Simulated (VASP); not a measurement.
A run of VASP 6.6.1:

INCAR

```
PREC = Accurate
ENCUT = 600
EDIFF = 1E-7
ISMEAR = 0
SIGMA = 0.1
LREAL = False
LASPH = True
NELM = 120
ALGO = Normal
ISIF = 3
LWAVE = False
LCHARG = False
GGA = PE
IBRION = 2
NSW = 90
EDIFFG = -0.04
GGA_COMPAT = False
NELMIN = 4
```

KPOINTS

```
Automatic mesh
0
Gamma
  6 6 4
```

File POSCAR:

```
Sr2Re
1.0
    4.3043739621      0.0000000000      0.0000000000
   -2.1521869811      3.7276971986      0.0000000000
    0.0000000000      0.0000000000      4.6475798594
Sr Re
2 1
Direct
    0.3333333333      0.6666666667      0.5000000000
    0.6666666667      0.3333333333      0.5000000000
    0.0000000000      0.0000000000      0.0000000000
```

Potentials or basis: VASP PAW PBE potentials, release 64 (Sr_sv, Re).

Launch:

```sh
$ cat potpaw_PBE.64/Sr_sv/POTCAR potpaw_PBE.64/Re/POTCAR > POTCAR
$ mpirun -np 1 vasp_std > vasp.out
```

Hardware: 1 thread of Intel(R) Xeon(R) Processor (Emerald Rapids), with other jobs on the host.

**Question.** How long does it take, and how much memory?

**Answer.** Wall time 6.5 min on 1 thread of Intel(R) Xeon(R) Processor (Emerald Rapids), on a shared host, peak memory 0.25 GiB. Counts: scf iterations 121, k points 21, ion steps 9.
